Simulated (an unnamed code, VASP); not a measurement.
**S in VASP and in the unnamed code**

```
S
1.0
     0.00000    3.16306    3.16306
     3.16306    0.00000    3.16306
     3.16306    3.16306    0.00000
S
2
Direct
  0.50000 0.50000 0.50000
  0.75000 0.75000 0.75000
```

Alike in both runs: task single point; functional PBE; k mesh 6 × 6 × 6; occupations gaussian, width 0.1 eV; no spin polarisation.

|  | VASP | unnamed code |
| --- | --- | --- |
| version | VASP 6.6.1 | unnamed code |
| potentials or method | VASP PAW PBE potentials, release 64 (S) | scalar-relativistic, plane waves, PAW |
| plane-wave cutoff (eV) | 500 | 420 |
| valence electrons in the cell | 12 | 12 |

|  | VASP | unnamed code | unnamed code less VASP |
| --- | --- | --- | --- |
| gap on the k mesh at the Fermi level (eV) | none | none | - |
| pressure (GPa) | -7.2 | -7.2 | +0.04 |

A gap of «none» marks a metal or a gap that the smearing closes.

How long it took:

|  | VASP | unnamed code |
| --- | --- | --- |
| wall time | not given | 0.26 s |
| run on | 1 core | 4 threads |
| processor | Intel Xeon 8259CL | not recorded |
| launch command | `mpirun -np 1 vasp_std > vasp.out` | `dft run input.yaml --threads 4 --pin off --max-ram 8192MiB --backend cpu --events-out ev --progress --plain --runs-dir out` |

Each run was timed once on a shared host, so it is rough. A run may also have computed things that aren't shown. The unnamed code was a development build. These times show the scale of the cost.
